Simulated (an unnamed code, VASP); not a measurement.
**One calculation of Nb2Te, two programs**

```
Nb Te
1.0
     1.62557   -2.81558    0.00000
    -4.87672   -2.81558    0.00000
     0.00000    0.00000   -6.88625
Nb Te
4 2
Direct
  0.00000 0.66667 0.30875
  0.50000 0.16667 0.30875
  0.00000 0.66667 0.69125
  0.50000 0.16667 0.69125
  0.50000 0.50000 0.00000
  0.00000 0.00000 0.00000
```

Alike in both runs: task single point; functional PBE; k mesh 6 × 4 × 4; occupations gaussian, width 0.2 eV; no spin polarisation.

|  | VASP | unnamed code |
| --- | --- | --- |
| version | VASP 6.6.1 | unnamed code |
| potentials or method | VASP PAW PBE potentials, release 64 (Nb_sv, Te), cutoff 520 eV | scalar-relativistic, plane waves, PAW |
| valence electrons in the cell | 64 | 84 |

```tsv
	VASP	unnamed code	unnamed code less VASP
gap on the k mesh at the Fermi level (eV)	none	none	-
pressure (GPa)	-0.3	-0.1	+0.23
traceless stress, the component that is largest in VASP (GPa)	0.05	0.05	-0.003
rms of the force components (eV/Å)	0.006	0.002	-0.0033
```

Atom by atom the forces differ by 0.004 eV/Å (rms over components). A gap of «none» marks a metal or a gap that the smearing closes. VASP's potentials hold 64 valence electrons a cell and the unnamed code's 84, so a difference there can come from the potentials and not from the codes.

Spin-orbit coupling is off throughout.

How long it took:

|  | VASP | unnamed code |
| --- | --- | --- |
| wall time | not given | 19 s |
| run on | 1 core | 1 thread |
| processor | Intel Xeon Platinum 8259CL (Skylake/Cascade Lake) | Intel Xeon at 2.7 GHz |
| launch command | `mpirun -np 1 vasp_std > vasp.out` | `dft run input.yaml --threads 1 --pin off --max-ram 2560MiB --backend cpu --events-out ev --progress --plain --runs-dir out` |

Each run was timed once on a shared host, so it is rough. A run may also have computed things that aren't shown. The unnamed code was a development build.
